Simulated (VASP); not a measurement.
# InSb (F-43m) in VASP: a series of runs

Aim: see how the results for InSb move with the level of theory and the settings. Levels: PBE, r2SCAN. Tasks: single point.

Everything below comes from runs of VASP 6.6.1. Logs are shortened: lines on timing, memory, paths and dates and some standing lists are left out, and cuts for length are marked.

**1. The cell of the first run**

It takes space group F-43m (No. 216, cubic). Conventional cell: a = 6.571 Å, b = 6.571 Å, c = 6.571 Å, α = 90.00°, β = 90.00°, γ = 90.00°. In (site symmetry -43m) has 4 Sb at 2.85 Å within 3.7 Å. Sb (site symmetry -43m) has 4 In at 2.85 Å within 3.7 Å.

**2. Single point, PBE (35.47 Å³/atom)**

INCAR

```
SYSTEM = InSb
PREC     = Accurate       ! precision mode
ENCUT    = 500            ! plane-wave cutoff, eV
EDIFF    = 1E-6           ! SCF threshold, eV
ISMEAR   = -1             ! smearing method
SIGMA    = 0.02           ! smearing width, eV
LREAL    = .False.        ! projectors in reciprocal space
LASPH    = .True.         ! aspherical terms in the spheres
NELM     = 120            ! most SCF steps
ALGO     = Normal         ! electronic algorithm
ISIF     = 2              ! what is computed and relaxed
LWAVE    = .False.        ! write WAVECAR
LCHARG   = .False.        ! write CHGCAR
GGA      = PE             ! functional
NBANDS   = 16             ! bands
GGA_COMPAT= .False.
```

KPOINTS

```
Automatic mesh
0
Gamma
  6 6 6
  0 0 0
```

POSCAR

```
InSb
1.0
    0.0000000000      3.2855612689      3.2855612689
    3.2855612689      0.0000000000      3.2855612689
    3.2855612689      3.2855612689      0.0000000000
In Sb
1 1
Direct
    0.0000000000      0.0000000000      0.0000000000
    0.2500000000      0.2500000000      0.2500000000
```

Potentials or basis: VASP PAW PBE potentials, release 64 (In_d, Sb).

The run is started by

```
> cat potpaw_PBE.64/In_d/POTCAR potpaw_PBE.64/Sb/POTCAR > POTCAR
> mpirun -np 1 vasp_std > vasp.out
```

OUTCAR:

```text
SYSTEM = InSb
   PREC = Accurate
   ENCUT = 500
   EDIFF = 1E-6
   ISMEAR = -1
   LREAL = .False.
   LASPH = .True.
   NELM = 120
   ISIF = 2
   GGA = PE

 ion  position               nearest neighbor table
   1  0.000  0.000  0.000-   2 2.85   2 2.85   2 2.85   2 2.85
   2  0.250  0.250  0.250-   1 2.85   1 2.85   1 2.85   1 2.85

  LATTYP: Found a face centered cubic cell.
 ALAT       =     6.5711225378

  Lattice vectors:

 A1 = (   0.0000000000,   3.2855612689,   3.2855612689)
 A2 = (   3.2855612689,   0.0000000000,   3.2855612689)
 A3 = (   3.2855612689,   3.2855612689,   0.0000000000)

Analysis of symmetry for initial positions (statically):
=====================================================================
 Subroutine PRICEL returns:
 Original cell was already a primitive cell.

 Routine SETGRP: Setting up the symmetry group for a
 face centered cubic supercell.

 Subroutine GETGRP returns: Found 24 space group operations
 (whereof 24 operations were pure point group operations)
 out of a pool of 48 trial point group operations.

The static configuration has the point symmetry T_d .

Analysis of symmetry for dynamics (positions and initial velocities):
=====================================================================
 Subroutine PRICEL returns:
 Original cell was already a primitive cell.

 Routine SETGRP: Setting up the symmetry group for a
 face centered cubic supercell.

 Subroutine GETGRP returns: Found 24 space group operations
 (whereof 24 operations were pure point group operations)
 out of a pool of 48 trial point group operations.

The dynamic configuration has the point symmetry T_d .

 Subroutine INISYM returns: Found 24 space group operations
 (whereof 24 operations are pure point group operations),
 and found     1 'primitive' translations

----------------------------------------------------------------------------------------

                                     Primitive cell

  volume of cell :      70.9347

  direct lattice vectors                    reciprocal lattice vectors
     0.000000000  3.285561269  3.285561269    -0.152181000  0.152181000  0.152181000
     3.285561269  0.000000000  3.285561269     0.152181000 -0.152181000  0.152181000
     3.285561269  3.285561269  0.000000000     0.152181000  0.152181000 -0.152181000

  length of vectors
     4.646485306  4.646485306  4.646485306     0.263585224  0.263585224  0.263585224

  position of ions in fractional coordinates (direct lattice)
     0.000000000  0.000000000  0.000000000
     0.250000000  0.250000000  0.250000000

  ion indices of the primitive-cell ions
   primitive index   ion index
                 1           1
                 2           2

----------------------------------------------------------------------------------------

 KPOINTS: Automatic mesh

Automatic generation of k-mesh.
 Grid dimensions read from file:
 generate k-points for:    6    6    6

 Generating k-lattice:

  Cartesian coordinates                     Fractional coordinates (reciprocal lattice)
    -0.025363500  0.025363500  0.025363500     0.166666667  0.000000000  0.000000000
     0.025363500 -0.025363500  0.025363500     0.000000000  0.166666667  0.000000000
     0.025363500  0.025363500 -0.025363500     0.000000000  0.000000000  0.166666667

  Length of vectors
     0.043930871  0.043930871  0.043930871

  Shift w.r.t. Gamma in fractional coordinates (k-lattice)
     0.000000000  0.000000000  0.000000000

 Subroutine IBZKPT returns following result:
 ===========================================

 Found     16 irreducible k-points:

 Following reciprocal coordinates:
            Coordinates               Weight
  0.000000  0.000000  0.000000      1.000000
  0.166667  0.000000  0.000000      8.000000
  0.333333  0.000000  0.000000      8.000000
  0.500000  0.000000  0.000000      4.000000
  0.166667  0.166667  0.000000      6.000000
  0.333333  0.166667  0.000000     24.000000
[... 8 lines left out ...]
 -0.333333  0.333333  0.166667     24.000000
 -0.333333  0.500000  0.166667     12.000000
   k-points           NKPTS =     16   k-points in BZ     NKDIM =     16   number of bands    NBANDS=     16
   number of dos      NEDOS =    301   number of ions     NIONS =      2
   total plane-waves  NPLWV =  46656
   dimension x,y,z NGX =    36 NGY =   36 NGZ =   36
   dimension x,y,z NGXF=    72 NGYF=   72 NGZF=   72
   ions per type =               1   1
   NGX,Y,Z   is equivalent  to a cutoff of  12.88, 12.88, 12.88 a.u.
   NGXF,Y,Z  is equivalent  to a cutoff of  25.76, 25.76, 25.76 a.u.
 SYSTEM =  InSb
   PREC   = accura    normal or accurate (medium, high low for compatibility)
   ISTART =      0    job   : 0-new  1-cont  2-samecut
   ICHARG =      2    charge: 1-file 2-atom 10-const
   ISPIN  =      1    spin polarized calculation?
   LNONCOLLINEAR =      F non collinear calculations
   LSORBIT =      F    spin-orbit coupling
   LASPH  =      T    aspherical Exc in radial PAW
   ENCUT  =  500.0 eV  36.75 Ry    6.06 a.u.   8.47  8.47  8.47*2*pi/ulx,y,z
   NELM   =    120;   NELMIN=  2; NELMDL= -5     # of ELM steps
   EDIFF  = 0.1E-05   stopping-criterion for ELM
   LREAL  =      F    real-space projection
   EDIFFG = 0.1E-04   stopping-criterion for IOM
   NSW    =      0    number of steps for IOM
   IBRION =     -1    ionic relax: 0-MD 1-quasi-New 2-CG
   NFREE  =      0    steps in history (QN), initial steepest desc. (CG)
   ISIF   =      2    stress and relaxation
   ISYM   =      2    0-nonsym 1-usesym 2-fastsym
   POTIM  = 0.5000    time-step for ionic-motion
   TEBEG  =    0.0;   TEEND  =   0.0 temperature during run
   PSTRESS=    0.0 pullay stress
   NELECT =      18.0000    total number of electrons
   NUPDOWN=      -1.0000    fix difference up-down
   EMIN   =  10.00;   EMAX   =-10.00  energy-range for DOS
   EFERMI =   0.00;   METHOD = LEGACY
   ISMEAR =    -1;   SIGMA  =   0.02  broadening in eV -4-tet -1-fermi 0-gaus
   EFERMI_NEDOS =   21; number of points for ismear=-14 and -15
   IALGO  =     38    algorithm
   IMIX   =      4    mixing-type and parameters
     AMIX     =   0.40;   BMIX     =  1.00
     AMIX_MAG =   1.60;   BMIX_MAG =  1.00
  volume/ion in A,a.u.               =      35.47       239.35
  Fermi-wavevector in a.u.,A,eV,Ry     =   1.036445  1.958596 14.615615  1.074217
  Thomas-Fermi vector in A             =   2.170836
   LORBIT       =      0    0 simple, 1 ext, 2 COOP (PROOUT), +10 PAW based schemes
   GGA     = PE    functional components
   LHFCALC =     F    Hartree Fock is set to
   AEXX    =    0.0000 exact exchange contribution
   IVDW    =     0    specifies the selected vdW correction
   LEPSILON=     F    determine dielectric tensor
   LRPA    =     F    only Hartree local field effects (RPA)
 non-spin polarized calculation
  energy-cutoff  :      500.00
  volume of cell :       70.93
 maximum number of plane-waves:      1820
 NGX is ok and might be reduce to    36

 number of electron      18.0000001 magnetization

 Free energy of the ion-electron system (eV)
  ---------------------------------------------------
  ext. energy  EPLUGINS =         0.00000000
  ---------------------------------------------------
  free energy    TOTEN  =        -6.92441575 eV

  energy without entropy =       -6.92406212  energy(sigma->0) =       -6.92423894

 E-fermi :   4.6888     XC(G=0):  -8.5008

 val. band max:        4.6749506794   @ k =   0.0000   0.0000   0.0000
 cond. band min:       5.1382872093   @ k =   0.5000   0.0000   0.0000
 fundamental gap:      0.4633365299
 Fermi energy:         4.6888135723

 k-point     1 :       0.0000    0.0000    0.0000
  band No.  band energies     occupation
      1      -9.8523      2.00000
      2      -9.8523      2.00000
      3      -9.8523      2.00000
      4      -9.7788      2.00000
      5      -9.7788      2.00000
      6      -5.7809      2.00000
[... 8 lines left out ...]
     15      12.8658      0.00000
     16      12.8658      0.00000

 k-point     2 :       0.1667    0.0000    0.0000
  band No.  band energies     occupation
      1      -9.8623      2.00000
      2      -9.8477      2.00000
      3      -9.8477      2.00000
      4      -9.7790      2.00000
      5      -9.7790      2.00000
      6      -5.5476      2.00000
[... 8 lines left out ...]
     15      11.9618      0.00000
     16      11.9618      0.00000

 k-point     3 :       0.3333    0.0000    0.0000
  band No.  band energies     occupation
      1      -9.8819      2.00000
      2      -9.8396      2.00000
      3      -9.8396      2.00000
      4      -9.7783      2.00000
      5      -9.7783      2.00000
      6      -4.9488      2.00000
[... 8 lines left out ...]
     15      12.3486      0.00000
     16      12.3486      0.00000

 k-point     4 :       0.5000    0.0000    0.0000
  band No.  band energies     occupation
      1      -9.8916      2.00000
      2      -9.8363      2.00000
      3      -9.8363      2.00000
      4      -9.7772      2.00000
      5      -9.7772      2.00000
      6      -4.5183      2.00000
[... 8 lines left out ...]
     15      13.7454      0.00000
     16      13.7454      0.00000
[... 172 lines left out ...]
 k-point    14 :       0.5000    0.3333    0.1667
  band No.  band energies     occupation
      1      -9.8998      2.00000
      2      -9.8306      2.00000
      3      -9.8257      2.00000
      4      -9.7856      2.00000
      5      -9.7753      2.00000
      6      -4.4614      2.00000
[... 8 lines left out ...]
     15      13.3621      0.00000
     16      14.7551      0.00000

 k-point    15 :      -0.3333    0.3333    0.1667
  band No.  band energies     occupation
      1      -9.9043      2.00000
      2      -9.8299      2.00000
      3      -9.8217      2.00000
      4      -9.7844      2.00000
      5      -9.7769      2.00000
      6      -4.1074      2.00000
[... 8 lines left out ...]
     15      14.1394      0.00000
     16      14.5773      0.00000

 k-point    16 :      -0.3333    0.5000    0.1667
  band No.  band energies     occupation
      1      -9.9120      2.00000
      2      -9.8243      2.00000
      3      -9.8165      2.00000
      4      -9.7891      2.00000
      5      -9.7745      2.00000
      6      -3.9353      2.00000
[... 8 lines left out ...]
     15      14.2500      0.00000
     16      14.9807      0.00000

------------------------ aborting loop because EDIFF is reached ----------------------------------------

  FORCE on cell =-STRESS in cart. coord.  units (eV):
  Direction    XX          YY          ZZ          XY          YZ          ZX
  --------------------------------------------------------------------------------------
  -------------------------------------------------------------------------------------
  Total        0.5257664      0.5257664      0.5257664     -0.0000000      0.0000000      0.0000000
  in kB       11.8753027     11.8753027     11.8753027     -0.0000000      0.0000000      0.0000000
  external PRESSURE =      11.8753027 kB  Pullay stress =       0.0000000 kB

 VOLUME and BASIS-vectors are now :
 -----------------------------------------------------------------------------
  energy-cutoff  :      500.00
  volume of cell :       70.93
      direct lattice vectors                 reciprocal lattice vectors
     0.000000000  3.285561269  3.285561269    -0.152181000  0.152181000  0.152181000
     3.285561269  0.000000000  3.285561269     0.152181000 -0.152181000  0.152181000
     3.285561269  3.285561269  0.000000000     0.152181000  0.152181000 -0.152181000

 POSITION                                       TOTAL-FORCE (eV/Angst)
 -----------------------------------------------------------------------------------
      0.00000      0.00000      0.00000        -0.000000     -0.000000     -0.000000
      1.64278      1.64278      1.64278         0.000000      0.000000      0.000000
 -----------------------------------------------------------------------------------
    total drift:                                0.000000      0.000000     -0.000000

  FREE ENERGIE OF THE ION-ELECTRON SYSTEM (eV)
  ---------------------------------------------------
  free  energy   TOTEN  =        -6.9244157479 eV

  energy  without entropy=       -6.9240621247  energy(sigma->0) =       -6.92423894
```

It took 14 s on 1 thread of Intel Xeon 8481C, shared host; peak memory 0.21 GiB.

Results:

```
Free energy            : -6.9244 eV
Pressure               : 1.2 GPa
Band gap on the k mesh : zero (filled and empty bands touch)
```

Caveat: semilocal functionals underestimate gaps, and a narrow one can read as zero; spin-orbit coupling is left out, which moves the levels of the heavy elements.

**3. Single point, r2SCAN (37.39 Å³/atom)**

This run uses another cell than the first one, of 37.39 Å³/atom.

POSCAR

```
InSb
1.0
    0.0000000000      3.3438484048      3.3438484048
    3.3438484048      0.0000000000      3.3438484048
    3.3438484048      3.3438484048      0.0000000000
In Sb
1 1
Direct
    0.0000000000      0.0000000000      0.0000000000
    0.2500000000      0.2500000000      0.2500000000
```

INCAR.step1

```
PREC     = Accurate       # precision mode
ENCUT    = 550            # plane-wave cutoff, eV
ISMEAR   = -1             # smearing method
SIGMA    = 0.02           # smearing width, eV
LREAL    = False          # projectors in reciprocal space
LASPH    = True           # aspherical terms in the spheres
NELM     = 120            # most SCF steps
NBANDS   = 16             # bands
GGA      = PE             # functional
ALGO     = Normal         # electronic algorithm
EDIFF    = 1E-5           # SCF threshold, eV
LWAVE    = True           # write WAVECAR
LCHARG   = False          # write CHGCAR
GGA_COMPAT= False
```

INCAR.step2

```
PREC     = Accurate       # precision mode
ENCUT    = 550            # plane-wave cutoff, eV
EDIFF    = 1E-6           # SCF threshold, eV
ISMEAR   = -1             # smearing method
SIGMA    = 0.02           # smearing width, eV
LREAL    = False          # projectors in reciprocal space
LASPH    = True           # aspherical terms in the spheres
NELM     = 120            # most SCF steps
ALGO     = Normal         # electronic algorithm
ISIF     = 2              # what is computed and relaxed
LWAVE    = False          # write WAVECAR
LCHARG   = False          # write CHGCAR
METAGGA  = R2SCAN         # meta-GGA
LMIXTAU  = True         
NBANDS   = 16             # bands
ISTART   = 1            
GGA_COMPAT= False
```

KPOINTS

```
regular mesh
0
Gamma
  6 6 6
```

Potentials or basis: VASP PAW PBE potentials, release 64 (In_d, Sb).

The run is started by

```
> cat potpaw_PBE.64/In_d/POTCAR potpaw_PBE.64/Sb/POTCAR > POTCAR
> cp INCAR.step1 INCAR
> mpirun -np 1 vasp_std > vasp.out
> cp INCAR.step2 INCAR
> mpirun -np 1 vasp_std > vasp.out
```

It used 88 s of CPU time on 1 thread of Intel Xeon 8481C, with other jobs on the host.

It converged, with:

| Quantity | Value |
| --- | --- |
| Free energy | -48.7193 eV |
| Pressure | -2.2 GPa |
| Band gap on the k mesh | zero (filled and empty bands touch) |

Levels at points of the mesh, in eV from the Fermi level:
```
           k point  band 5  band 6  band 7  band 8  band 9  band 10  band 11  band 12  band 13  band 14
(0.00, 0.00, 0.00)  -14.87  -10.55   -0.35   -0.01   -0.01    -0.01     3.21     3.21     3.21     6.04
(0.50, 0.00, 0.00)  -14.86   -9.33   -5.36   -0.92   -0.92     0.64     4.06     4.06     6.45     8.29
(0.50, 0.50, 0.00)  -14.86   -8.80   -5.68   -2.06   -2.06     1.56     1.70     8.14     8.14     8.77
```

Caveat: semilocal functionals underestimate gaps, and a narrow one can read as zero; the PAW data sets were made with another functional, which shifts forces and pressure a little; spin-orbit coupling is left out, which moves the levels of the heavy elements.

The gap in the log of VASP goes by the Fermi energy; the results here count the filled bands.